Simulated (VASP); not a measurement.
Runs of VASP 6.6.1 on Mo3N2. The structure is that of space group Pm-3m (No. 221), or close to it. The cells are those of the table. The cell was generated, and may not be a known phase.

| task | spin | cell | k mesh | cutoff (eV) | gap on the mesh (eV) | pressure (GPa) | moment (μB) | relaxed volume (Å³/atom) |
| --- | --- | --- | --- | --- | --- | --- | --- | --- |
| relaxation of cell and atoms | off | relaxed from a = 4.033 Å, 5 atoms | 10 × 10 × 10 | 600 | none | 0.0 | - | 13.11 |
| single point | off | a = 4.031 Å, 5 atoms | 10 × 10 × 10 | 520 | none | 0.4 | - | - |
| relaxation of cell and atoms | collinear | relaxed from a = 4.214 Å, 5 atoms | 4 × 4 × 4 | 600 | none | -0.5 | 0.00 | (a) |
| single point | collinear | a = 4.214 Å, 5 atoms | 4 × 4 × 4 | 520 | none | -24.1 | 0.00 | - |
| single point | collinear | a = 4.033 Å, 5 atoms | 4 × 4 × 4 | 520 | none | (b) | 0.00 | - |

Alike in all rows: level PBE; potentials or basis VASP PAW PBE potentials, release 64 (Mo_sv, N); smearing gaussian 0.1 eV.

Question: Fill in the values left out.

Answer: (a) 13.15; (b) 0.1.

Caveats: some runs use coarse meshes.

A k mesh can miss the band edges, and the runs leave out spin-orbit coupling on Mo.

A gap of «none» marks levels without a gap at the run's occupations.

Wall times with 5 atoms in the input: PBE single point (3 runs), 54 s to 2.5 min each; PBE cell relaxation (2 runs), 3.6 to 7 min each. They ran on one MPI rank of Intel Xeon Platinum 8259CL (Skylake/Cascade Lake) or virtual AMD Turin. Launch command: `mpirun -np 1 vasp_std > vasp.out`. The times give a sense of scale, and aren't a controlled comparison. The hosts were shared, so the times are rough.
